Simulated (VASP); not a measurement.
Input of a VASP 6.6.1 run:

Contents of INCAR:

```
  ALGO = Normal
  EDIFF = 1E-8
  ENCUT = 400
  GGA_COMPAT = False
  ISIF = 2
  ISMEAR = -1
  LASPH = True
  LCHARG = False
  LEFG = True
  LREAL = False
  LWAVE = False
  NBANDS = 36
  NELM = 120
  PREC = Accurate
  SIGMA = 0.08
```

KPOINTS

```
k-points
0
Gamma
  15 15 15
```

Contents of POSCAR:

```
NbAs
1.0
   -1.7258500000      1.7258500000      5.8984000000
    1.7258500000     -1.7258500000      5.8984000000
    1.7258500000      1.7258500000     -5.8984000000
Nb As
2 2
Direct
    0.7500000000      0.7500000000      0.0000000000
    0.5000000000      0.0000000000      0.5000000000
    0.1660000000      0.1660000000      0.0000000000
    0.9160000000      0.4160000000      0.5000000000
```

Potentials or basis: VASP PAW LDA potentials, release 64 (Nb_sv, As_d).

Run with:

```console
$ cat potpaw_LDA.64/Nb_sv/POTCAR potpaw_LDA.64/As_d/POTCAR > POTCAR
$ mpirun -np 1 vasp_std > vasp.out
```

**Question.** Estimate the band gap on the k mesh.

**Answer.** Zero (bands 28 and 29 overlap by 0.04 eV).

**Question.** Predict the pressure.

**Answer.** -7.1 GPa.

**Question.** What does it give for the largest force?

**Answer.** 0.207 eV/Å.

Electric field gradients, principal values (V/Å²):
```
atom   least   middle  greatest (by size)
1 Nb   3.013   13.389             -16.402
2 Nb   3.013   13.389             -16.402
3 As  -2.254  -21.436              23.690
4 As  -2.254  -21.436              23.690
```

Caveat: the cell differs from its parent crystal (zz strain of +1 %); the cell stands under tension; without QUAD_EFG the Cq values of the log hold for a quadrupole moment of 1 mb, not for the nuclei.

Time and hardware: the VASP run behind this (4 atoms in its input) took 23 min on one MPI rank of Intel Xeon Platinum 8259CL (Skylake/Cascade Lake). The host was shared, so the time is rough.
